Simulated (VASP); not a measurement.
Ti: single point with PBEsol

Ti:

```
CELL_PARAMETERS angstrom
3.06800 0.00000 0.00000
-1.53400 2.65696 0.00000
0.00000 0.00000 4.49856
ATOMIC_POSITIONS crystal
Ti 0.33333 0.66667 0.25000
Ti 0.66667 0.33333 0.75000
```

This cell differs from its parent crystal: strain +0.040 along x and y, -0.040 along z.

```
Program             : VASP 6.6.1
Task                : single point
Functional          : PBEsol
Potentials or basis : VASP PAW PBE potentials, release 64 (Ti_sv)
Cutoff              : 520 eV
k mesh              : 18 × 18 × 10
Occupations         : gaussian, width 0.15 eV
Spin                : no spin polarisation
```

```
Pressure               : -9.2 GPa
Band gap on the k mesh : zero (bands 12 and 13 overlap by 1.00 eV)
```

Stress tensor (GPa, compression positive):
```
-11.47   0.00   0.00
  0.00 -11.47   0.00
  0.00   0.00  -4.76
```

Levels at points of the mesh, in eV from the Fermi level:
```
           k point  band 9  band 10  band 11  band 12  band 13  band 14  band 15  band 16
(0.00, 0.00, 0.00)   -6.07    -2.52     0.64     0.64     1.17     1.17     1.23     1.23
(0.50, 0.00, 0.00)   -2.38    -2.06    -1.62    -0.92     0.12     0.84     1.41     2.86
(0.00, 0.00, 0.50)   -4.10    -4.10     0.38     0.38     0.42     0.42     0.42     0.42
(0.50, 0.00, 0.50)   -2.40    -2.40    -0.62    -0.62     1.16     1.16     1.41     1.41
```

Wall time 3.9 min on 1 thread of AMD EPYC 9R45 96-Core Processor (Zen 5) (shared host), peak memory 0.22 GiB.

Caveat: the cell differs from its parent crystal (strain +0.040 along x and y, -0.040 along z); the stress differs along the axes, from -11 to -5 GPa; the PAW data sets were made with another functional, which shifts forces and pressure a little.
